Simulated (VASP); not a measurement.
# Ti (Im-3m) in VASP: notebook

Ti is run at these levels: PBEsol; tasks: relaxation of cell and atoms, single point.

Program: VASP 6.6.1. These are calculated values, not measurements. Logs are shortened: lines on timing, memory, paths and dates and some standing lists are left out, and cuts for length are marked.

## Step 1: The cell of the first run

It takes space group Im-3m (No. 229, cubic). Conventional cell: a = 3.210 Å, b = 3.210 Å, c = 3.210 Å, α = 90.00°, β = 90.00°, γ = 90.00°. Within 3.7 Å of Ti (site symmetry m-3m) lie 14 Ti at 2.78 to 3.21 Å.

This isn't the form of Ti at room conditions, which is hcp.

## Step 2: Relaxation of cell and atoms, PBEsol

Contents of INCAR:

```
  ALGO = Normal
  EDIFF = 1E-7
  EDIFFG = -0.002
  ENCUT = 500
  GGA = PS
  GGA_COMPAT = False
  IBRION = 2
  ISIF = 3
  ISMEAR = 0
  LASPH = True
  LCHARG = False
  LREAL = False
  LWAVE = False
  NELM = 120
  NELMIN = 4
  NSW = 100
  PREC = Accurate
  SIGMA = 0.1
```

Contents of KPOINTS:

```
k-points
0
Gamma
  18 18 18
```

Contents of POSCAR:

```
Ti
1.0
   -1.6047984585      1.6047984585      1.6047984585
    1.6047984585     -1.6047984585      1.6047984585
    1.6047984585      1.6047984585     -1.6047984585
Ti
1
Direct
    0.0000000000      0.0000000000      0.0000000000
```

Potentials or basis: VASP PAW PBE potentials, release 64 (Ti_sv).

The run is started by

```sh
$ cat potpaw_PBE.64/Ti_sv/POTCAR > POTCAR
$ mpirun -np 1 vasp_std > vasp.out
```

OUTCAR:

```text
EDIFF = 1E-7
   EDIFFG = -0.002
   ENCUT = 500
   GGA = PS
   IBRION = 2
   ISIF = 3
   ISMEAR = 0
   LASPH = True
   LREAL = False
   NELM = 120
   NELMIN = 4
   NSW = 100
   PREC = Accurate

 ion  position               nearest neighbor table
   1  0.000  0.000  0.000-

  LATTYP: Found a body centered cubic cell.
 ALAT       =     3.2095969170

  Lattice vectors:

 A1 = (  -1.6047984585,   1.6047984585,   1.6047984585)
 A2 = (   1.6047984585,  -1.6047984585,   1.6047984585)
 A3 = (   1.6047984585,   1.6047984585,  -1.6047984585)

Analysis of symmetry for initial positions (statically):
=====================================================================
 Subroutine PRICEL returns:
 Original cell was already a primitive cell.

 Routine SETGRP: Setting up the symmetry group for a
 body centered cubic supercell.

 Subroutine GETGRP returns: Found 48 space group operations
 (whereof 48 operations were pure point group operations)
 out of a pool of 48 trial point group operations.

The static configuration has the point symmetry O_h .

Analysis of symmetry for dynamics (positions and initial velocities):
=====================================================================
 Subroutine PRICEL returns:
 Original cell was already a primitive cell.

 Routine SETGRP: Setting up the symmetry group for a
 body centered cubic supercell.

 Subroutine GETGRP returns: Found 48 space group operations
 (whereof 48 operations were pure point group operations)
 out of a pool of 48 trial point group operations.

The dynamic configuration has the point symmetry O_h .

 Subroutine INISYM returns: Found 48 space group operations
 (whereof 48 operations are pure point group operations),
 and found     1 'primitive' translations

----------------------------------------------------------------------------------------

                                     Primitive cell

  volume of cell :      16.5319

  direct lattice vectors                    reciprocal lattice vectors
    -1.604798458  1.604798458  1.604798458     0.000000000  0.311565603  0.311565603
     1.604798458 -1.604798458  1.604798458     0.311565603  0.000000000  0.311565603
     1.604798458  1.604798458 -1.604798458     0.311565603  0.311565603  0.000000000

  length of vectors
     2.779592466  2.779592466  2.779592466     0.440620302  0.440620302  0.440620302

  position of ions in fractional coordinates (direct lattice)
     0.000000000  0.000000000  0.000000000

  ion indices of the primitive-cell ions
   primitive index   ion index
[... 92 lines left out ...]
     AMIX     =   0.40;   BMIX     =  1.00
     AMIX_MAG =   1.60;   BMIX_MAG =  1.00
  volume/ion in A,a.u.               =      16.53       111.56
  Fermi-wavevector in a.u.,A,eV,Ry     =   1.471278  2.780312 29.451974  2.164659
  Thomas-Fermi vector in A             =   2.586433
   LORBIT       =      0    0 simple, 1 ext, 2 COOP (PROOUT), +10 PAW based schemes
   GGA     = PS    functional components
   LHFCALC =     F    Hartree Fock is set to
   AEXX    =    0.0000 exact exchange contribution
   IVDW    =     0    specifies the selected vdW correction
   LEPSILON=     F    determine dielectric tensor
   LRPA    =     F    only Hartree local field effects (RPA)
 conjugate gradient relaxation of ions
 non-spin polarized calculation
 Gauss-broadening in eV      SIGMA  =   0.10
  energy-cutoff  :      500.00
  volume of cell :       16.53
 maximum number of plane-waves:       432
   NGX = 11   NGY = 11   NGZ = 11

--------------------------------------- Ionic step        1  -------------------------------------------

 number of electron      12.0000006 magnetization

 Free energy of the ion-electron system (eV)
  ---------------------------------------------------
  ext. energy  EPLUGINS =         0.00000000
  ---------------------------------------------------
  free energy    TOTEN  =        -8.24086160 eV

  energy without entropy =       -8.22985056  energy(sigma->0) =       -8.23535608

------------------------ aborting loop because EDIFF is reached ----------------------------------------

  FORCE on cell =-STRESS in cart. coord.  units (eV):
  Direction    XX          YY          ZZ          XY          YZ          ZX
  --------------------------------------------------------------------------------------
  -------------------------------------------------------------------------------------
  Total       -0.0248547     -0.0248547     -0.0248547      0.0000000      0.0000000     -0.0000000
  in kB       -2.4087862     -2.4087862     -2.4087862      0.0000000      0.0000000     -0.0000000
  external PRESSURE =      -2.4087862 kB  Pullay stress =       0.0000000 kB
[... 57 lines left out ...]
--------------------------------------- Ionic step        3  -------------------------------------------

 number of electron      12.0000006 magnetization

 Free energy of the ion-electron system (eV)
  ---------------------------------------------------
  ext. energy  EPLUGINS =         0.00000000
  ---------------------------------------------------
  free energy    TOTEN  =        -8.24089315 eV

  energy without entropy =       -8.22989466  energy(sigma->0) =       -8.23539390

 E-fermi :   8.5003     XC(G=0): -11.8811

 val. band max:        8.4933290555   @ k =   0.3333   0.2222   0.0000
 cond. band min:       8.5042506764   @ k =  -0.4444   0.5000   0.1111
 fundamental gap:      0.0109216209
 Fermi energy:         8.5002924011

 k-point     1 :       0.0000    0.0000    0.0000
  band No.  band energies     occupation
      1     -47.6964      2.00000
      2     -23.5804      2.00000
      3     -23.5804      2.00000
      4     -23.5804      2.00000
      5       2.4417      2.00000
      6       9.5303      0.00000
      7       9.5303      0.00000
      8       9.5303      0.00000
      9      11.4192      0.00000
     10      11.4192      0.00000
[... 287 lines left out ...]
 k-point    24 :       0.3889    0.1111   -0.0000
  band No.  band energies     occupation
      1     -47.5312      2.00000
      2     -24.3342      2.00000
      3     -23.8530      2.00000
      4     -23.6205      2.00000
      5       6.1592      2.00000
      6       8.0970      2.00000
      7       9.1344      0.00000
      8      11.3397      0.00000
      9      11.9307      0.00000
     10      13.4251      0.00000

 [... further k-points ...]

------------------------ aborting loop because EDIFF is reached ----------------------------------------

  FORCE on cell =-STRESS in cart. coord.  units (eV):
  Direction    XX          YY          ZZ          XY          YZ          ZX
  --------------------------------------------------------------------------------------
  -------------------------------------------------------------------------------------
  Total        0.0016491      0.0016491      0.0016491      0.0000000     -0.0000000      0.0000000
  in kB        0.1602050      0.1602050      0.1602050      0.0000000     -0.0000000      0.0000000
  external PRESSURE =       0.1602050 kB  Pullay stress =       0.0000000 kB
[... 16 lines left out ...]
  FREE ENERGIE OF THE ION-ELECTRON SYSTEM (eV)
  ---------------------------------------------------
  free  energy   TOTEN  =        -8.2408931470 eV

  energy  without entropy=       -8.2298946587  energy(sigma->0) =       -8.23539390

 reached required accuracy - stopping structural energy minimisation
```

Wall time 63 s (1 thread of Intel Xeon 8481C, shared host); peak memory 0.15 GiB.

Results:

- Free energy: -8.2409 eV
- Relaxed volume: 16.49 Å³/atom
- Relaxed cell: a = 2.777 Å, b = 2.777 Å, c = 2.777 Å, α = 109.47°, β = 109.47°, γ = 109.47°
- Space group after relaxing (to 0.1 Å): Im-3m (No. 229)
- Energy gained by relaxing: 0.0 meV/atom
- Ionic steps: 3
- Pressure after relaxing: 0.0 GPa
- Band gap on the k mesh: zero (bands 6 and 7 overlap by 1.61 eV)

Final structure:
```
Ti
1.0
    -1.60352    1.60352    1.60352
     1.60352   -1.60352    1.60352
     1.60352    1.60352   -1.60352
Ti
1
Cartesian
  0.0000 0.0000 0.0000
```

Levels at points of the mesh, in eV from the Fermi level:
```
           k point  band 3  band 4  band 5  band 6  band 7  band 8  band 9  band 10
(0.00, 0.00, 0.00)  -32.08  -32.08   -6.06    1.03    1.03    1.03    2.92     2.92
(0.50, 0.00, 0.00)  -32.33  -32.09   -2.59   -0.46    1.32    2.92    3.29     4.58
(0.50, 0.50, 0.50)  -32.63  -32.63   -2.28   -2.28    4.20    4.20    4.20     8.79
```

Caveat: the PAW data sets were made with another functional, which shifts forces and pressure a little.

## Step 3: Single point, PBEsol

This run uses another cell than the first one, of 18.07 Å³/atom.

Contents of INCAR:

```
  PREC = Accurate
  ENCUT = 500
  EDIFF = 1E-6
  ISMEAR = 0
  SIGMA = 0.1
  LREAL = F
  LASPH = T
  NELM = 120
  ALGO = Normal
  ISIF = 2
  LWAVE = F
  LCHARG = F
  GGA = PS
  NBANDS = 12
  GGA_COMPAT = F
```

Contents of KPOINTS:

```
Automatic mesh
0
Gamma
  8 8 8
```

Contents of POSCAR:

```
Ti
1.0
   -1.6532500000      1.6532500000      1.6532500000
    1.6532500000     -1.6532500000      1.6532500000
    1.6532500000      1.6532500000     -1.6532500000
Ti
1
Direct
    0.0000000000      0.0000000000      0.0000000000
```

Potentials or basis: VASP PAW PBE potentials, release 64 (Ti_sv).

The run is started by

```sh
$ cat potpaw_PBE.64/Ti_sv/POTCAR > POTCAR
$ mpirun -np 1 vasp_std > vasp.out
```

Run time: 4.9 s. Hardware: 1 thread of Intel Xeon 8481C, shared host; peak memory 0.13 GiB.

It converged, with:

```yaml
Free_energy: -8.1968 eV
Pressure: -9.1 GPa
Band_gap_on_the_k_mesh: zero (bands 6 and 7 overlap by 1.54 eV)
```

Levels at points of the mesh, in eV from the Fermi level:
```tsv
k point	band 4	band 5	band 6	band 7	band 8	band 9
(0.00, 0.00, 0.00)	-32.37	-5.87	0.95	0.95	0.95	2.64
(0.50, 0.00, 0.00)	-32.37	-2.37	-0.37	1.03	2.61	2.95
(0.50, 0.50, 0.50)	-32.78	-1.98	-1.98	3.75	3.75	3.75
```

Caveat: the cell stands under tension; the PAW data sets were made with another functional, which shifts forces and pressure a little.

The gap in the log of VASP goes by the Fermi energy; the results here count the filled bands.